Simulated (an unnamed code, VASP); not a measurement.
Sn: VASP beside the unnamed code

```xyz
4
Lattice="3.3042 0.0000 0.0000 0.0000 5.3957 0.0000 0.0000 0.0000 20.6728" Properties=species:S:1:pos:R:3 pbc="T T T"
Sn   -0.0068    1.3489    8.5163
Sn    1.6519    4.0468    9.3684
Sn    1.6523    1.3489   11.3044
Sn    0.0068    4.0468   12.1565
```

Alike in both runs: functional PBE; k mesh 10 × 6 × 1; occupations fermi-dirac, width 0.05 eV; no spin polarisation.

The unnamed code relaxed the structure, and its values are those at the end. VASP's run is a single point on that final structure, the one shown.

|  | VASP | unnamed code |
| --- | --- | --- |
| version | VASP 6.6.1 | unnamed code |
| potentials or method | VASP PAW PBE potentials, release 64 (Sn_d) | PAW with the unnamed code's default frozen-core files, scalar-relativistic |
| plane-wave cutoff (eV) | 520 | 420 |
| valence electrons in the cell | 56 | 56 |

```csv
,VASP,unnamed code,unnamed code less VASP
rms of the force components (eV/Å),0.004,0.001,-0.0022
```

The functional is the same, so the differences come from potentials, cutoffs and numerics. The unnamed code's warnings: stress scf threshold loose, xc potential rough in thin density.

How long it took:

|  | VASP | unnamed code |
| --- | --- | --- |
| wall time | not given | 91 s |
| run on | 1 core | 1 thread |
| processor | Intel Xeon Platinum 8375C (Ice Lake) | AMD EPYC 9R45 (Zen 5) |
| launch command | `mpirun -np 1 vasp_std > vasp.out` | `dft run input.yaml --threads 1 --pin off --max-ram 3584MiB --backend cpu --events-out ev --progress --plain --runs-dir out` |

Each run was timed once on a shared host, so it is rough. The unnamed code's time covers its whole relaxation, of 10 steps. The unnamed code was a development build. These times show the scale of the cost.
